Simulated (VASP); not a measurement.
# MnS (Fm-3m) in VASP: notebook

MnS is run at these levels: PBE; tasks: single point.

All numbers are computed with VASP 6.6.1; they aren't measurements. Logs are shortened: lines on timing, memory, paths and dates and some standing lists are left out, and cuts for length are marked.

**1. The cell of the first run**

Symmetry: Fm-3m, No. 225, cubic system. The conventional cell has a = 4.629 Å, b = 4.629 Å, c = 4.629 Å, α = 90.00°, β = 90.00°, γ = 90.00°. Within 3.1 Å of Mn (site symmetry m-3m) lie 6 S at 2.31 Å. Within 3.1 Å of S (site symmetry m-3m) lie 6 Mn at 2.31 Å.

**2. Single point, PBE (volume scaled by 0.960)**

Contents of INCAR:

```
SYSTEM = MnS
PREC = Accurate
ENCUT = 520
EDIFF = 1E-6
ISMEAR = 0
SIGMA = 0.05
LREAL = .FALSE.
LASPH = .TRUE.
NELM = 100
ALGO = Normal
ISIF = 2
LWAVE = .FALSE.
LCHARG = .TRUE.
GGA = PE
LELF = .TRUE.
LVHAR = .TRUE.
NBANDS = 16
```

Contents of KPOINTS:

```
Automatic mesh
0
G
  12 12 12
  0 0 0
```

Contents of POSCAR:

```
MnS
1.0
    0.0000000000      2.3142862810      2.3142862810
    2.3142862810      0.0000000000      2.3142862810
    2.3142862810      2.3142862810      0.0000000000
Mn S
1 1
Direct
    0.0000000000      0.0000000000      0.0000000000
    0.5000000000      0.5000000000      0.5000000000
```

Potentials or basis: VASP PAW PBE potentials, release 64 (Mn_pv, S).

On the command line:

```sh
$ cat potpaw_PBE.64/Mn_pv/POTCAR potpaw_PBE.64/S/POTCAR > POTCAR
$ mpirun -np 1 vasp_std > vasp.out
```

OUTCAR:

```text
SYSTEM = MnS
   PREC = Accurate
   ENCUT = 520
   EDIFF = 1E-6
   ISMEAR = 0
   LREAL = .FALSE.
   LASPH = .TRUE.
   NELM = 100
   ISIF = 2
   GGA = PE

 ion  position               nearest neighbor table
   1  0.000  0.000  0.000-   2 2.31   2 2.31   2 2.31   2 2.31   2 2.31   2 2.31
   2  0.500  0.500  0.500-   1 2.31   1 2.31   1 2.31   1 2.31   1 2.31   1 2.31

  LATTYP: Found a face centered cubic cell.
 ALAT       =     4.6285725620

  Lattice vectors:

 A1 = (   0.0000000000,   2.3142862810,   2.3142862810)
 A2 = (   2.3142862810,   0.0000000000,   2.3142862810)
 A3 = (   2.3142862810,   2.3142862810,   0.0000000000)

Analysis of symmetry for initial positions (statically):
=====================================================================
 Subroutine PRICEL returns:
 Original cell was already a primitive cell.

 Routine SETGRP: Setting up the symmetry group for a
 face centered cubic supercell.

 Subroutine GETGRP returns: Found 48 space group operations
 (whereof 48 operations were pure point group operations)
 out of a pool of 48 trial point group operations.

The static configuration has the point symmetry O_h .

Analysis of symmetry for dynamics (positions and initial velocities):
=====================================================================
 Subroutine PRICEL returns:
 Original cell was already a primitive cell.

 Routine SETGRP: Setting up the symmetry group for a
 face centered cubic supercell.

 Subroutine GETGRP returns: Found 48 space group operations
 (whereof 48 operations were pure point group operations)
 out of a pool of 48 trial point group operations.

The dynamic configuration has the point symmetry O_h .

 Subroutine INISYM returns: Found 48 space group operations
 (whereof 48 operations are pure point group operations),
 and found     1 'primitive' translations

----------------------------------------------------------------------------------------

                                     Primitive cell

  volume of cell :      24.7903

  direct lattice vectors                    reciprocal lattice vectors
     0.000000000  2.314286281  2.314286281    -0.216049330  0.216049330  0.216049330
     2.314286281  0.000000000  2.314286281     0.216049330 -0.216049330  0.216049330
     2.314286281  2.314286281  0.000000000     0.216049330  0.216049330 -0.216049330

  length of vectors
     3.272895046  3.272895046  3.272895046     0.374208416  0.374208416  0.374208416

  position of ions in fractional coordinates (direct lattice)
     0.000000000  0.000000000  0.000000000
     0.500000000  0.500000000  0.500000000

  ion indices of the primitive-cell ions
   primitive index   ion index
                 1           1
                 2           2

----------------------------------------------------------------------------------------

 KPOINTS: Automatic mesh

Automatic generation of k-mesh.
 Grid dimensions read from file:
 generate k-points for:   12   12   12

 Generating k-lattice:

  Cartesian coordinates                     Fractional coordinates (reciprocal lattice)
    -0.018004111  0.018004111  0.018004111     0.083333333  0.000000000  0.000000000
     0.018004111 -0.018004111  0.018004111     0.000000000  0.083333333  0.000000000
     0.018004111  0.018004111 -0.018004111     0.000000000  0.000000000  0.083333333

  Length of vectors
     0.031184035  0.031184035  0.031184035

  Shift w.r.t. Gamma in fractional coordinates (k-lattice)
     0.000000000  0.000000000  0.000000000

 Subroutine IBZKPT returns following result:
 ===========================================

 Found     72 irreducible k-points:

 Following reciprocal coordinates:
            Coordinates               Weight
  0.000000  0.000000  0.000000      1.000000
  0.083333  0.000000  0.000000      8.000000
  0.166667  0.000000  0.000000      8.000000
  0.250000  0.000000  0.000000      8.000000
  0.333333  0.000000  0.000000      8.000000
  0.416667  0.000000  0.000000      8.000000
[... 16 lines left out ...]
  0.500000  0.166667  0.000000     24.000000
 -0.416667  0.166667  0.000000     24.000000
 [... further k-points ...]
   k-points           NKPTS =     72   k-points in BZ     NKDIM =     72   number of bands    NBANDS=     16
   number of dos      NEDOS =    301   number of ions     NIONS =      2
   total plane-waves  NPLWV =  13824
   dimension x,y,z NGX =    24 NGY =   24 NGZ =   24
   dimension x,y,z NGXF=    48 NGYF=   48 NGZF=   48
   ions per type =               1   1
   NGX,Y,Z   is equivalent  to a cutoff of  12.19, 12.19, 12.19 a.u.
   NGXF,Y,Z  is equivalent  to a cutoff of  24.38, 24.38, 24.38 a.u.
 SYSTEM =  MnS
   PREC   = accura    normal or accurate (medium, high low for compatibility)
   ISTART =      0    job   : 0-new  1-cont  2-samecut
   ICHARG =      2    charge: 1-file 2-atom 10-const
   ISPIN  =      1    spin polarized calculation?
   LNONCOLLINEAR =      F non collinear calculations
   LSORBIT =      F    spin-orbit coupling
   LASPH  =      T    aspherical Exc in radial PAW
   ENCUT  =  520.0 eV  38.22 Ry    6.18 a.u.   6.09  6.09  6.09*2*pi/ulx,y,z
   NELM   =    100;   NELMIN=  2; NELMDL= -5     # of ELM steps
   EDIFF  = 0.1E-05   stopping-criterion for ELM
   LREAL  =      F    real-space projection
   EDIFFG = 0.1E-04   stopping-criterion for IOM
   NSW    =      0    number of steps for IOM
   IBRION =     -1    ionic relax: 0-MD 1-quasi-New 2-CG
   NFREE  =      0    steps in history (QN), initial steepest desc. (CG)
   ISIF   =      2    stress and relaxation
   ISYM   =      2    0-nonsym 1-usesym 2-fastsym
   POTIM  = 0.5000    time-step for ionic-motion
   TEBEG  =    0.0;   TEEND  =   0.0 temperature during run
   PSTRESS=    0.0 pullay stress
   NELECT =      19.0000    total number of electrons
   NUPDOWN=      -1.0000    fix difference up-down
   EMIN   =  10.00;   EMAX   =-10.00  energy-range for DOS
   EFERMI =   0.00;   METHOD = LEGACY
   ISMEAR =     0;   SIGMA  =   0.05  broadening in eV -4-tet -1-fermi 0-gaus
   EFERMI_NEDOS =   21; number of points for ismear=-14 and -15
   IALGO  =     38    algorithm
   IMIX   =      4    mixing-type and parameters
     AMIX     =   0.40;   BMIX     =  1.00
     AMIX_MAG =   1.60;   BMIX_MAG =  1.00
  volume/ion in A,a.u.               =      12.40        83.65
  Fermi-wavevector in a.u.,A,eV,Ry     =   1.498186  2.831160 30.539094  2.244560
  Thomas-Fermi vector in A             =   2.609977
   LORBIT       =      0    0 simple, 1 ext, 2 COOP (PROOUT), +10 PAW based schemes
   GGA     = PE    functional components
   LHFCALC =     F    Hartree Fock is set to
   AEXX    =    0.0000 exact exchange contribution
   IVDW    =     0    specifies the selected vdW correction
   LEPSILON=     F    determine dielectric tensor
   LRPA    =     F    only Hartree local field effects (RPA)
 non-spin polarized calculation
 Gauss-broadening in eV      SIGMA  =   0.05
  energy-cutoff  :      520.00
  volume of cell :       24.79
 maximum number of plane-waves:       692
   NGX = 13   NGY = 13   NGZ = 13

 number of electron      19.0000014 magnetization

 Free energy of the ion-electron system (eV)
  ---------------------------------------------------
  ext. energy  EPLUGINS =         0.00000000
  ---------------------------------------------------
  free energy    TOTEN  =       -12.80059823 eV

  energy without entropy =      -12.78818051  energy(sigma->0) =      -12.79438937

 E-fermi :  10.6057     XC(G=0): -12.5643

 val. band max:       10.6023682374   @ k =   0.5000   0.4167   0.0000
 cond. band min:      10.6061980755   @ k =  -0.4167   0.2500   0.0833
 fundamental gap:      0.0038298381
 Fermi energy:        10.6057301477

 k-point     1 :       0.0000    0.0000    0.0000
  band No.  band energies     occupation
      1     -37.3685      2.00000
      2     -37.3685      2.00000
      3     -37.3685      2.00000
      4      -6.2244      2.00000
      5       8.7862      2.00000
      6       8.7862      2.00000
[... 8 lines left out ...]
     15      21.2150      0.00000
     16      21.2150      0.00000

 k-point     2 :       0.0833    0.0000    0.0000
  band No.  band energies     occupation
      1     -37.3721      2.00000
      2     -37.3690      2.00000
      3     -37.3690      2.00000
      4      -6.1115      2.00000
      5       7.7325      2.00000
      6       7.8971      2.00000
[... 8 lines left out ...]
     15      21.1707      0.00000
     16      21.1707      0.00000

 k-point     3 :       0.1667    0.0000    0.0000
  band No.  band energies     occupation
      1     -37.3818      2.00000
      2     -37.3702      2.00000
      3     -37.3702      2.00000
      4      -5.7823      2.00000
      5       6.2852      2.00000
      6       7.0358      2.00000
[... 8 lines left out ...]
     15      20.8127      0.00000
     16      20.8127      0.00000

 k-point     4 :       0.2500    0.0000    0.0000
  band No.  band energies     occupation
      1     -37.3949      2.00000
      2     -37.3720      2.00000
      3     -37.3720      2.00000
      4      -5.2701      2.00000
      5       4.7355      2.00000
      6       6.3370      2.00000
[... 8 lines left out ...]
     15      19.8188      0.00000
     16      20.9398      0.00000
[... 324 lines left out ...]
 k-point    22 :       0.4167    0.1667    0.0000
  band No.  band energies     occupation
      1     -37.4096      2.00000
      2     -37.3800      2.00000
      3     -37.3785      2.00000
      4      -4.2506      2.00000
      5       3.0905      2.00000
      6       5.2525      2.00000
[... 8 lines left out ...]
     15      19.9883      0.00000
     16      20.7455      0.00000

 k-point    23 :       0.5000    0.1667    0.0000
  band No.  band energies     occupation
      1     -37.4154      2.00000
      2     -37.3827      2.00000
      3     -37.3784      2.00000
      4      -3.8250      2.00000
      5       2.4178      2.00000
      6       4.9578      2.00000
[... 8 lines left out ...]
     15      19.3399      0.00000
     16      21.5178      0.00000

 k-point    24 :      -0.4167    0.1667    0.0000
  band No.  band energies     occupation
      1     -37.4160      2.00000
      2     -37.3844      2.00000
      3     -37.3773      2.00000
      4      -3.7435      2.00000
      5       2.2941      2.00000
      6       4.9134      2.00000
[... 8 lines left out ...]
     15      18.7999      0.00000
     16      22.0708      0.00000

 [... further k-points ...]

------------------------ aborting loop because EDIFF is reached ----------------------------------------

  FORCE on cell =-STRESS in cart. coord.  units (eV):
  Direction    XX          YY          ZZ          XY          YZ          ZX
  --------------------------------------------------------------------------------------
  -------------------------------------------------------------------------------------
  Total        1.0994315      1.0994315      1.0994315      0.0000000      0.0000000     -0.0000000
  in kB       71.0554733     71.0554733     71.0554733      0.0000000      0.0000000     -0.0000000
  external PRESSURE =      71.0554733 kB  Pullay stress =       0.0000000 kB

 VOLUME and BASIS-vectors are now :
 -----------------------------------------------------------------------------
  energy-cutoff  :      520.00
  volume of cell :       24.79
      direct lattice vectors                 reciprocal lattice vectors
     0.000000000  2.314286281  2.314286281    -0.216049330  0.216049330  0.216049330
     2.314286281  0.000000000  2.314286281     0.216049330 -0.216049330  0.216049330
     2.314286281  2.314286281  0.000000000     0.216049330  0.216049330 -0.216049330

 POSITION                                       TOTAL-FORCE (eV/Angst)
 -----------------------------------------------------------------------------------
      0.00000      0.00000      0.00000         0.000000     -0.000000      0.000000
      2.31429      2.31429      2.31429         0.000000      0.000000      0.000000
 -----------------------------------------------------------------------------------
    total drift:                                0.000000     -0.000000     -0.000000

  FREE ENERGIE OF THE ION-ELECTRON SYSTEM (eV)
  ---------------------------------------------------
  free  energy   TOTEN  =       -12.8005982295 eV

  energy  without entropy=      -12.7881805137  energy(sigma->0) =      -12.79438937
```

Run time: 17 s. Hardware: 1 thread of Intel Xeon Platinum 8488C (Sapphire Rapids), shared host; peak memory 0.15 GiB.

What came out:

| Item | Value |
| --- | --- |
| Free energy | -12.8006 eV |
| Pressure | 7.1 GPa |

Caveat: the run has no spin polarisation; semilocal functionals often make such compounds metallic where correlation or magnetic order opens a gap, which also shifts bond lengths.

**3. Single point, PBE (volume scaled by 0.980)**

Contents of INCAR:

```
SYSTEM = MnS
PREC     = Accurate       ! precision mode
ENCUT    = 520            ! plane-wave cutoff, eV
EDIFF    = 1E-7           ! SCF threshold, eV
ISMEAR   = 0              ! smearing method
SIGMA    = 0.05           ! smearing width, eV
LREAL    = .FALSE.        ! projectors in reciprocal space
LASPH    = .TRUE.         ! aspherical terms in the spheres
NELM     = 100            ! most SCF steps
ALGO     = Normal         ! electronic algorithm
ISIF     = 2              ! what is computed and relaxed
LWAVE    = .FALSE.        ! write WAVECAR
LCHARG   = .FALSE.        ! write CHGCAR
GGA      = PE             ! functional
NBANDS   = 16             ! bands
```

Contents of KPOINTS:

```
regular mesh
0
G
  12 12 12
  0 0 0
```

Contents of POSCAR:

```
MnS
1.0
    0.0000000000      2.3302473804      2.3302473804
    2.3302473804      0.0000000000      2.3302473804
    2.3302473804      2.3302473804      0.0000000000
Mn S
1 1
Direct
    0.0000000000      0.0000000000      0.0000000000
    0.5000000000      0.5000000000      0.5000000000
```

Potentials or basis: VASP PAW PBE potentials, release 64 (Mn_pv, S).

On the command line:

```sh
$ cat potpaw_PBE.64/Mn_pv/POTCAR potpaw_PBE.64/S/POTCAR > POTCAR
$ mpirun -np 1 vasp_std > vasp.out
```

OUTCAR:

```text
SYSTEM = MnS
   PREC = Accurate
   ENCUT = 520
   EDIFF = 1E-7
   ISMEAR = 0
   LREAL = .FALSE.
   LASPH = .TRUE.
   NELM = 100
   ISIF = 2
   GGA = PE

 ion  position               nearest neighbor table
   1  0.000  0.000  0.000-   2 2.33   2 2.33   2 2.33   2 2.33   2 2.33   2 2.33
   2  0.500  0.500  0.500-   1 2.33   1 2.33   1 2.33   1 2.33   1 2.33   1 2.33

  LATTYP: Found a face centered cubic cell.
 ALAT       =     4.6604947608

  Lattice vectors:

 A1 = (   0.0000000000,   2.3302473804,   2.3302473804)
 A2 = (   2.3302473804,   0.0000000000,   2.3302473804)
[... 643 lines left out ...]

  FORCE on cell =-STRESS in cart. coord.  units (eV):
  Direction    XX          YY          ZZ          XY          YZ          ZX
  --------------------------------------------------------------------------------------
  -------------------------------------------------------------------------------------
  Total        0.5332884      0.5332884      0.5332884      0.0000000      0.0000000     -0.0000000
  in kB       33.7626563     33.7626563     33.7626563      0.0000000      0.0000000     -0.0000000
  external PRESSURE =      33.7626563 kB  Pullay stress =       0.0000000 kB

 VOLUME and BASIS-vectors are now :
 -----------------------------------------------------------------------------
  energy-cutoff  :      520.00
  volume of cell :       25.31
      direct lattice vectors                 reciprocal lattice vectors
     0.000000000  2.330247380  2.330247380    -0.214569493  0.214569493  0.214569493
     2.330247380  0.000000000  2.330247380     0.214569493 -0.214569493  0.214569493
     2.330247380  2.330247380  0.000000000     0.214569493  0.214569493 -0.214569493

 POSITION                                       TOTAL-FORCE (eV/Angst)
 -----------------------------------------------------------------------------------
      0.00000      0.00000      0.00000         0.000000      0.000000      0.000000
      2.33025      2.33025      2.33025         0.000000      0.000000     -0.000000
 -----------------------------------------------------------------------------------
    total drift:                               -0.000000      0.000000      0.000000

  FREE ENERGIE OF THE ION-ELECTRON SYSTEM (eV)
  ---------------------------------------------------
  free  energy   TOTEN  =       -12.8175648881 eV

  energy  without entropy=      -12.8048585819  energy(sigma->0) =      -12.81121174
```

Run time: 27 s. Hardware: 1 thread of Intel Xeon Platinum 8488C (Sapphire Rapids), shared host; peak memory 0.17 GiB.

What came out:

| Item | Value |
| --- | --- |
| Free energy | -12.8176 eV |
| Pressure | 3.4 GPa |

Levels at points of the mesh, in eV from the Fermi level:
| k point | band 6 | band 7 | band 8 | band 9 | band 10 | band 11 | band 12 | band 13 |
| --- | --- | --- | --- | --- | --- | --- | --- | --- |
| (0.00, 0.00, 0.00) | -1.76 | -1.76 | -1.75 | -1.75 | -1.75 | -1.57 | -1.57 | 5.72 |
| (0.50, 0.00, 0.00) | -5.10 | -5.10 | -0.34 | -0.34 | 0.16 | 3.46 | 3.46 | 3.70 |
| (0.50, 0.50, 0.00) | -4.01 | -4.01 | -3.21 | -0.96 | 0.00 | 0.00 | 0.70 | 3.10 |

Caveat: the run has no spin polarisation; semilocal functionals often make such compounds metallic where correlation or magnetic order opens a gap, which also shifts bond lengths.
